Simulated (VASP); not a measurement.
A run of VASP 6.6.1 is set up as follows.

File POSCAR:

```
CoRu3
1.0
    3.7050145469      0.0000000000      0.0000000000
    0.0000000000      3.7050145469      0.0000000000
    0.0000000000      0.0000000000      3.7050145469
Co Ru
1 3
Direct
    0.0000000000      0.0000000000      0.0000000000
    0.0000000000      0.5000000000      0.5000000000
    0.5000000000      0.0000000000      0.5000000000
    0.5000000000      0.5000000000      0.0000000000
```

INCAR.step1

```
ALGO = Normal ; EDIFF = 1E-4
ENCUT = 600 ; GGA = PE
ISMEAR = 0 ; LASPH = T
LCHARG = F ; LREAL = F
LWAVE = T ; NELM = 60
PREC = Accurate ; SIGMA = 0.1
```

File INCAR.step2:

```
ALGO = Normal ; EDIFF = 1E-6
EDIFFG = -0.01 ; ENCUT = 600
IBRION = 2 ; ISIF = 3
ISMEAR = 0 ; ISTART = 1
LASPH = T ; LCHARG = F
LMIXTAU = T ; LREAL = F
LWAVE = F ; METAGGA = R2SCAN
NELM = 60 ; NSW = 100
PREC = Accurate ; SIGMA = 0.1
```

KPOINTS

```
k-points
0
Gamma
  12 12 12
```

Potentials or basis: VASP PAW PBE potentials, release 64 (Co, Ru_pv).

Launch:

```bash
$ cat potpaw_PBE.64/Co/POTCAR potpaw_PBE.64/Ru_pv/POTCAR > POTCAR
$ cp INCAR.step1 INCAR
$ mpirun -np 1 vasp_std > vasp.out
$ cp INCAR.step2 INCAR
$ mpirun -np 1 vasp_std > vasp.out
```

(1) Predict the relaxed volume.

(2) Estimate the relaxed cell.

(3) What does it give for the band gap on the k mesh?

(4) Estimate the space group after relaxing (to 0.1 Å).

## Answers

(1) 12.76 Å³/atom.

(2) a = 3.709 Å, b = 3.709 Å, c = 3.709 Å, α = 90.00°, β = 90.00°, γ = 90.00°.

(3) zero (an odd number of electrons rules out a gap without spin polarisation).

(4) Pm-3m (No. 221).

Caveat: the PAW data sets were made with another functional, which shifts forces and pressure a little; the run has no spin polarisation.

Run time: the r2SCAN cell relaxation behind this (4 atoms in its input) needed 28 min of wall time on one MPI rank of virtual AMD Turin. The host was shared, so the time is rough.
